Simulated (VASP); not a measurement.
A run of VASP 6.6.1 is set up as follows.

INCAR

```
SYSTEM = Ag
  ALGO = Normal
  EDIFF = 1E-6
  ENCUT = 500
  GGA = PS
  GGA_COMPAT = .FALSE.
  ISIF = 2
  ISMEAR = -1
  LASPH = .TRUE.
  LCHARG = .FALSE.
  LREAL = .FALSE.
  LWAVE = .FALSE.
  NBANDS = 12
  NELM = 120
  PREC = Accurate
  SIGMA = 0.05
```

File KPOINTS:

```
k-points
0
G
  17 17 17
  0 0 0
```

File POSCAR:

```
Ag
1.0
   -1.5656237928      1.5656237928      1.5656237928
    1.5656237928     -1.5656237928      1.5656237928
    1.5656237928      1.5656237928     -1.5656237928
Ag
1
Direct
    0.0000000000      0.0000000000      0.0000000000
```

Potentials or basis: VASP PAW PBE potentials, release 64 (Ag).

The run is started by

```sh
$ cat potpaw_PBE.64/Ag/POTCAR > POTCAR
$ mpirun -np 1 vasp_std > vasp.out
```

Question: Estimate the pressure.

Answer: 12.7 GPa.

Question: What does it give for the band gap on the k mesh?

Answer: Zero (an odd number of electrons rules out a gap without spin polarisation).

Caveat: the cell stands under pressure; the PAW data sets were made with another functional, which shifts forces and pressure a little.

Cost: the PBEsol single point behind this took 22 s (wall time) on one MPI rank of Intel Xeon 8481C. The host was shared with other jobs, which can slow a run.
